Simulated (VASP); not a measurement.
# Mn (Fd-3m) in VASP: notebook

Mn is run at these levels: PBE; tasks: electric field gradients.

Everything below comes from runs of VASP 6.6.1. Logs are shortened: lines on timing, memory, paths and dates and some standing lists are left out, and cuts for length are marked.

## Step 1: The cell of the first run

It takes space group Fd-3m (No. 227, cubic). Conventional cell: a = 4.918 Å, b = 4.918 Å, c = 4.918 Å, α = 90.00°, β = 90.00°, γ = 90.00°. Within 2.8 Å of Mn (site symmetry -43m) lie 4 Mn at 2.13 Å.

## Step 2: Electric field gradients, PBE, collinear spin, ferromagnetic start (volume scaled by 0.98)

INCAR reads:

```
SYSTEM = Mn
PREC     = Accurate       ! precision mode
ENCUT    = 520            ! plane-wave cutoff, eV
EDIFF    = 1E-8           ! SCF threshold, eV
ISMEAR   = -1             ! smearing method
SIGMA    = 0.05           ! smearing width, eV
LREAL    = .False.        ! projectors in reciprocal space
LASPH    = .True.         ! aspherical terms in the spheres
NELM     = 150            ! most SCF steps
ALGO     = Normal         ! electronic algorithm
ISIF     = 2              ! what is computed and relaxed
LWAVE    = .False.        ! write WAVECAR
LCHARG   = .False.        ! write CHGCAR
ISPIN    = 2              ! spin polarisation
MAGMOM   = 4 4            ! initial moments
LORBIT   = 11             ! projections on sites
LMAXMIX  = 4              ! l up to which the mixer works
GGA      = PE             ! functional
LEFG     = .True.       
NBANDS   = 24             ! bands
```

KPOINTS reads:

```
Automatic mesh
0
Gamma
  13 13 13
  0 0 0
```

POSCAR reads:

```
Mn
1.0
    0.0000000000      2.4591220862      2.4591220862
    2.4591220862      0.0000000000      2.4591220862
    2.4591220862      2.4591220862      0.0000000000
Mn
2
Direct
    0.0000000000      0.0000000000      0.0000000000
    0.2500000000      0.2500000000      0.2500000000
```

Potentials or basis: VASP PAW PBE potentials, release 64 (Mn_pv).

Launch:

```sh
> cat potpaw_PBE.64/Mn_pv/POTCAR > POTCAR
> mpirun -np 1 vasp_std > vasp.out
```

OUTCAR:

```text
SYSTEM = Mn
   PREC = Accurate
   ENCUT = 520
   EDIFF = 1E-8
   ISMEAR = -1
   LREAL = .False.
   LASPH = .True.
   NELM = 150
   ISIF = 2
   ISPIN = 2
   LORBIT = 11
   GGA = PE

 ion  position               nearest neighbor table
   1  0.000  0.000  0.000-   2 2.13   2 2.13   2 2.13   2 2.13
   2  0.250  0.250  0.250-   1 2.13   1 2.13   1 2.13   1 2.13

  LATTYP: Found a face centered cubic cell.
 ALAT       =     4.9182441724

  Lattice vectors:

 A1 = (   0.0000000000,   2.4591220862,   2.4591220862)
 A2 = (   2.4591220862,   0.0000000000,   2.4591220862)
 A3 = (   2.4591220862,   2.4591220862,   0.0000000000)

Analysis of symmetry for initial positions (statically):
=====================================================================
 Subroutine PRICEL returns:
 Original cell was already a primitive cell.

 Routine SETGRP: Setting up the symmetry group for a
 face centered cubic supercell.

 Subroutine GETGRP returns: Found 48 space group operations
 (whereof 24 operations were pure point group operations)
 out of a pool of 48 trial point group operations.

The static configuration has the point symmetry T_d .
 The point group associated with its full space group is O_h .

Analysis of symmetry for dynamics (positions and initial velocities):
=====================================================================
 Subroutine PRICEL returns:
 Original cell was already a primitive cell.

 Routine SETGRP: Setting up the symmetry group for a
 face centered cubic supercell.

 Subroutine GETGRP returns: Found 48 space group operations
 (whereof 24 operations were pure point group operations)
 out of a pool of 48 trial point group operations.

The dynamic configuration has the point symmetry T_d .
 The point group associated with its full space group is O_h .

Analysis of structural, dynamic, and magnetic symmetry:
=====================================================================
 Subroutine PRICEL returns:
 Original cell was already a primitive cell.

 Routine SETGRP: Setting up the symmetry group for a
 face centered cubic supercell.

 Subroutine GETGRP returns: Found 48 space group operations
 (whereof 24 operations were pure point group operations)
 out of a pool of 48 trial point group operations.

The overall configuration has the point symmetry T_d .
 The point group associated with its full space group is O_h .

 Subroutine INISYM returns: Found 48 space group operations
 (whereof 24 operations are pure point group operations),
 and found     1 'primitive' translations

----------------------------------------------------------------------------------------

                                     Primitive cell

  volume of cell :      29.7420

  direct lattice vectors                    reciprocal lattice vectors
     0.000000000  2.459122086  2.459122086    -0.203324594  0.203324594  0.203324594
     2.459122086  0.000000000  2.459122086     0.203324594 -0.203324594  0.203324594
     2.459122086  2.459122086  0.000000000     0.203324594  0.203324594 -0.203324594

  length of vectors
     3.477723806  3.477723806  3.477723806     0.352168527  0.352168527  0.352168527

  position of ions in fractional coordinates (direct lattice)
     0.000000000  0.000000000  0.000000000
     0.250000000  0.250000000  0.250000000

  ion indices of the primitive-cell ions
   primitive index   ion index
                 1           1
                 2           2

----------------------------------------------------------------------------------------

 KPOINTS: Automatic mesh

Automatic generation of k-mesh.
 Grid dimensions read from file:
 generate k-points for:   13   13   13

 Generating k-lattice:

  Cartesian coordinates                     Fractional coordinates (reciprocal lattice)
[... 58 lines left out ...]
   ENCUT  =  520.0 eV  38.22 Ry    6.18 a.u.   6.47  6.47  6.47*2*pi/ulx,y,z
   NELM   =    150;   NELMIN=  2; NELMDL= -5     # of ELM steps
   EDIFF  = 0.1E-07   stopping-criterion for ELM
   LREAL  =      F    real-space projection
   EDIFFG = 0.1E-06   stopping-criterion for IOM
   NSW    =      0    number of steps for IOM
   IBRION =     -1    ionic relax: 0-MD 1-quasi-New 2-CG
   NFREE  =      0    steps in history (QN), initial steepest desc. (CG)
   ISIF   =      2    stress and relaxation
   ISYM   =      2    0-nonsym 1-usesym 2-fastsym
   POTIM  = 0.5000    time-step for ionic-motion
   TEBEG  =    0.0;   TEEND  =   0.0 temperature during run
   PSTRESS=    0.0 pullay stress
   NELECT =      26.0000    total number of electrons
   NUPDOWN=      -1.0000    fix difference up-down
   EMIN   =  10.00;   EMAX   =-10.00  energy-range for DOS
   EFERMI =   0.00;   METHOD = LEGACY
   ISMEAR =    -1;   SIGMA  =   0.05  broadening in eV -4-tet -1-fermi 0-gaus
   EFERMI_NEDOS =   21; number of points for ismear=-14 and -15
   IALGO  =     38    algorithm
   IMIX   =      4    mixing-type and parameters
     AMIX     =   0.40;   BMIX     =  1.00
     AMIX_MAG =   1.60;   BMIX_MAG =  1.00
  volume/ion in A,a.u.               =      14.87       100.35
  Fermi-wavevector in a.u.,A,eV,Ry     =   1.565342  2.958067 33.338288  2.450295
  Thomas-Fermi vector in A             =   2.667832
   LORBIT       =     11    0 simple, 1 ext, 2 COOP (PROOUT), +10 PAW based schemes
   GGA     = PE    functional components
   LHFCALC =     F    Hartree Fock is set to
   AEXX    =    0.0000 exact exchange contribution
   IVDW    =     0    specifies the selected vdW correction
   LEPSILON=     F    determine dielectric tensor
   LRPA    =     F    only Hartree local field effects (RPA)
 spin polarized calculation
  energy-cutoff  :      520.00
  volume of cell :       29.74
 maximum number of plane-waves:       821
 NGX is ok and might be reduce to    28
   NGX = 13   NGY = 13   NGZ = 13

 number of electron      25.9999980 magnetization       0.0014909

 number of electron      25.9999980 magnetization      -0.0000680

 Free energy of the ion-electron system (eV)
  ---------------------------------------------------
  ext. energy  EPLUGINS =         0.00000000
  ---------------------------------------------------
  free energy    TOTEN  =       -15.17858845 eV

  energy without entropy =      -15.16522984  energy(sigma->0) =      -15.17190914

 E-fermi :   6.2576     XC(G=0): -11.8006

 val. band max:        6.2413137316   @ k =  -0.3846   0.4615   0.0769
 cond. band min:       6.2672178723   @ k =  -0.3846   0.3846   0.0000
 fundamental gap:      0.0259041407
 Fermi energy:         6.2575526594

 spin component 1

 k-point     1 :       0.0000    0.0000    0.0000
  band No.  band energies     occupation
      1     -41.6493      1.00000
      2     -41.6493      1.00000
      3     -41.6493      1.00000
      4     -40.8949      1.00000
      5     -40.8949      1.00000
      6     -40.8949      1.00000
[... 637 lines left out ...]
     23      23.4653      0.00000
     24      24.7244      0.00000

 [... further k-points ...]

 spin component 2

 k-point     1 :       0.0000    0.0000    0.0000
  band No.  band energies     occupation
      1     -41.6493      1.00000
      2     -41.6493      1.00000
      3     -41.6493      1.00000
      4     -40.8949      1.00000
      5     -40.8949      1.00000
      6     -40.8949      1.00000
[... 637 lines left out ...]
     23      23.4652      0.00000
     24      24.7244      0.00000

 [... further k-points ...]
[... 5 lines left out ...]
  --------------------------------------------------------------------------------------
  -------------------------------------------------------------------------------------
  Total        0.6789591      0.6789591      0.6789591     -0.0000000      0.0000000      0.0000000
  in kB       36.5749661     36.5749661     36.5749661     -0.0000000      0.0000000      0.0000000
  external PRESSURE =      36.5749661 kB  Pullay stress =       0.0000000 kB

 VOLUME and BASIS-vectors are now :
 -----------------------------------------------------------------------------
  energy-cutoff  :      520.00
  volume of cell :       29.74
      direct lattice vectors                 reciprocal lattice vectors
     0.000000000  2.459122086  2.459122086    -0.203324594  0.203324594  0.203324594
     2.459122086  0.000000000  2.459122086     0.203324594 -0.203324594  0.203324594
     2.459122086  2.459122086  0.000000000     0.203324594  0.203324594 -0.203324594

 POSITION                                       TOTAL-FORCE (eV/Angst)
 -----------------------------------------------------------------------------------
      0.00000      0.00000      0.00000         0.000000     -0.000000      0.000000
      1.22956      1.22956      1.22956        -0.000000      0.000000     -0.000000
 -----------------------------------------------------------------------------------
    total drift:                                0.000000      0.000000      0.000000

  FREE ENERGIE OF THE ION-ELECTRON SYSTEM (eV)
  ---------------------------------------------------
  free  energy   TOTEN  =       -15.1785884523 eV

  energy  without entropy=      -15.1652298356  energy(sigma->0) =      -15.17190914

 Electric field gradients (V/A^2)
---------------------------------------------------------------------
 ion       V_xx      V_yy      V_zz      V_xy      V_xz      V_yz
---------------------------------------------------------------------
   1      -0.000    -0.000     0.000    -0.003    -0.003    -0.003
   2      -0.000    -0.000     0.000    -0.003    -0.003    -0.003
---------------------------------------------------------------------

 Electric field gradients after diagonalization (V/A^2)
 (convention: |V_zz| > |V_xx| > |V_yy|)
----------------------------------------------------------------------
 ion       V_xx      V_yy      V_zz     asymmetry (V_yy - V_xx)/ V_zz
----------------------------------------------------------------------
   1       0.003     0.003    -0.005       0.000
   2       0.003     0.003    -0.005       0.000
----------------------------------------------------------------------

           NMR quadrupolar parameters

 Cq : quadrupolar parameter    Cq=e*Q*V_zz/h
 eta: asymmetry parameters     (V_yy - V_xx)/ V_zz
 Q  : nuclear electric quadrupole moment in mb (millibarn)
----------------------------------------------------------------------
 ion       Cq(MHz)       eta       Q (mb)
----------------------------------------------------------------------
   1      -0.000       0.000       1.000
   2      -0.000       0.000       1.000
----------------------------------------------------------------------

 total charge

# of ion       s       p       d       tot
------------------------------------------
    1        0.488   6.267   5.330  12.085
    2        0.488   6.267   5.330  12.085
--------------------------------------------------
tot          0.976  12.534  10.661  24.171

 magnetization (x)

# of ion       s       p       d       tot
------------------------------------------
    1       -0.000  -0.000  -0.000  -0.000
    2       -0.000  -0.000  -0.000  -0.000
--------------------------------------------------
tot         -0.000  -0.000  -0.000  -0.000
```

Run time: 68 s. Hardware: 1 thread of Intel Xeon Platinum 8559C (Emerald Rapids), shared host; peak memory 0.22 GiB.

Results:

```yaml
Free_energy: -15.1786 eV
Pressure: 3.7 GPa
Band_gap_on_the_k_mesh: zero (filled and empty bands overlap)
Net_moment: 0.00 μB per cell
Valence_electrons_inside_the_program's_atomic_spheres: Mn 12.09
```

Caveat: the cell differs from its parent crystal (volume scaled by 0.98); the starting moments collapsed, and a magnetic state may lie lower; without QUAD_EFG the Cq values of the log hold for a quadrupole moment of 1 mb, not for the nuclei.

## Step 3: Electric field gradients, PBE, collinear spin, ferromagnetic start

This run uses another cell than the first one, of 15.17 Å³/atom, 1.020 times its volume.

INCAR reads:

```
SYSTEM = Mn
PREC = Accurate ; ENCUT = 520
EDIFF = 1E-8 ; ISMEAR = -1
SIGMA = 0.05 ; LREAL = .FALSE.
LASPH = .TRUE. ; NELM = 150
ALGO = Normal ; ISIF = 2
LWAVE = .FALSE. ; LCHARG = .FALSE.
ISPIN = 2 ; MAGMOM = 4 4
LORBIT = 11 ; LMAXMIX = 4
GGA = PE ; LEFG = .TRUE.
NBANDS = 24
```

KPOINTS reads:

```
regular mesh
0
G
  13 13 13
  0 0 0
```

POSCAR reads:

```
Mn
1.0
    0.0000000000      2.4757382800      2.4757382800
    2.4757382800      0.0000000000      2.4757382800
    2.4757382800      2.4757382800      0.0000000000
Mn
2
Direct
    0.0000000000      0.0000000000      0.0000000000
    0.2500000000      0.2500000000      0.2500000000
```

Potentials or basis: VASP PAW PBE potentials, release 64 (Mn_pv).

Launch:

```sh
> cat potpaw_PBE.64/Mn_pv/POTCAR > POTCAR
> mpirun -np 1 vasp_std > vasp.out
```

OUTCAR:

```text
SYSTEM = Mn
   PREC = Accurate
   ENCUT = 520
   EDIFF = 1E-8
   ISMEAR = -1
   LREAL = .FALSE.
   LASPH = .TRUE.
   NELM = 150
   ISIF = 2
   ISPIN = 2
   LORBIT = 11
   GGA = PE

 ion  position               nearest neighbor table
   1  0.000  0.000  0.000-   2 2.14   2 2.14   2 2.14   2 2.14
   2  0.250  0.250  0.250-   1 2.14   1 2.14   1 2.14   1 2.14

  LATTYP: Found a face centered cubic cell.
 ALAT       =     4.9514765600

  Lattice vectors:

 A1 = (   0.0000000000,   2.4757382800,   2.4757382800)
 A2 = (   2.4757382800,   0.0000000000,   2.4757382800)
 A3 = (   2.4757382800,   2.4757382800,   0.0000000000)

Analysis of symmetry for initial positions (statically):
=====================================================================
 Subroutine PRICEL returns:
 Original cell was already a primitive cell.

 Routine SETGRP: Setting up the symmetry group for a
 face centered cubic supercell.

 Subroutine GETGRP returns: Found 48 space group operations
 (whereof 24 operations were pure point group operations)
 out of a pool of 48 trial point group operations.

The static configuration has the point symmetry T_d .
 The point group associated with its full space group is O_h .

Analysis of symmetry for dynamics (positions and initial velocities):
=====================================================================
 Subroutine PRICEL returns:
 Original cell was already a primitive cell.

 Routine SETGRP: Setting up the symmetry group for a
 face centered cubic supercell.

 Subroutine GETGRP returns: Found 48 space group operations
[... 1485 lines left out ...]
  -------------------------------------------------------------------------------------
  Total        0.0986807      0.0986807      0.0986807      0.0000000     -0.0000000     -0.0000000
  in kB        5.2095297      5.2095297      5.2095297      0.0000000     -0.0000000     -0.0000000
  external PRESSURE =       5.2095297 kB  Pullay stress =       0.0000000 kB

 VOLUME and BASIS-vectors are now :
 -----------------------------------------------------------------------------
  energy-cutoff  :      520.00
  volume of cell :       30.35
      direct lattice vectors                 reciprocal lattice vectors
     0.000000000  2.475738280  2.475738280    -0.201959958  0.201959958  0.201959958
     2.475738280  0.000000000  2.475738280     0.201959958 -0.201959958  0.201959958
     2.475738280  2.475738280  0.000000000     0.201959958  0.201959958 -0.201959958

 POSITION                                       TOTAL-FORCE (eV/Angst)
 -----------------------------------------------------------------------------------
      0.00000      0.00000      0.00000        -0.000000     -0.000000      0.000000
      1.23787      1.23787      1.23787         0.000000      0.000000     -0.000000
 -----------------------------------------------------------------------------------
    total drift:                                0.000000      0.000000      0.000000

  FREE ENERGIE OF THE ION-ELECTRON SYSTEM (eV)
  ---------------------------------------------------
  free  energy   TOTEN  =       -15.1866193985 eV

  energy  without entropy=      -15.1732267656  energy(sigma->0) =      -15.17992308

 Electric field gradients (V/A^2)
---------------------------------------------------------------------
 ion       V_xx      V_yy      V_zz      V_xy      V_xz      V_yz
---------------------------------------------------------------------
   1       0.000    -0.000     0.000    -0.002    -0.002    -0.002
   2       0.000    -0.000     0.000    -0.002    -0.002    -0.002
---------------------------------------------------------------------

 Electric field gradients after diagonalization (V/A^2)
 (convention: |V_zz| > |V_xx| > |V_yy|)
----------------------------------------------------------------------
 ion       V_xx      V_yy      V_zz     asymmetry (V_yy - V_xx)/ V_zz
----------------------------------------------------------------------
   1       0.002     0.002    -0.003       0.000
   2       0.002     0.002    -0.003       0.000
----------------------------------------------------------------------

           NMR quadrupolar parameters

 Cq : quadrupolar parameter    Cq=e*Q*V_zz/h
 eta: asymmetry parameters     (V_yy - V_xx)/ V_zz
 Q  : nuclear electric quadrupole moment in mb (millibarn)
----------------------------------------------------------------------
 ion       Cq(MHz)       eta       Q (mb)
----------------------------------------------------------------------
   1      -0.000       0.000       1.000
   2      -0.000       0.000       1.000
----------------------------------------------------------------------

 total charge

# of ion       s       p       d       tot
------------------------------------------
    1        0.482   6.260   5.310  12.052
    2        0.482   6.260   5.310  12.052
--------------------------------------------------
tot          0.963  12.519  10.620  24.103

 magnetization (x)

# of ion       s       p       d       tot
------------------------------------------
    1       -0.000  -0.000  -0.000  -0.000
    2       -0.000  -0.000  -0.000  -0.000
--------------------------------------------------
tot         -0.000  -0.000  -0.000  -0.000
```

stdout:

```text
POSCAR found type information on POSCAR Mn
 POSCAR found :  1 types and       2 ions
 scaLAPACK will be used
 LDA part: xc-table for (Slater+PW92), standard interpolation
 POSCAR, INCAR and KPOINTS ok, starting setup
 FFT: planning ... GRIDC
 FFT: planning ... GRID_SOFT
 FFT: planning ... GRID
 WAVECAR not read
 entering main loop
ion   1

ion   2
```

Wall time 68 s (1 thread of Intel Xeon Platinum 8559C (Emerald Rapids), shared host); peak memory 0.23 GiB.

Results:

```
Free energy                                           : -15.1866 eV
Pressure                                              : 0.5 GPa
Band gap on the k mesh                                : zero (filled and empty bands overlap)
Net moment                                            : 0.00 μB per cell
Valence electrons inside the program's atomic spheres : Mn 12.05
```

Caveat: the starting moments collapsed, and a magnetic state may lie lower; without QUAD_EFG the Cq values of the log hold for a quadrupole moment of 1 mb, not for the nuclei.

(Part 1 of 2 ends here.)
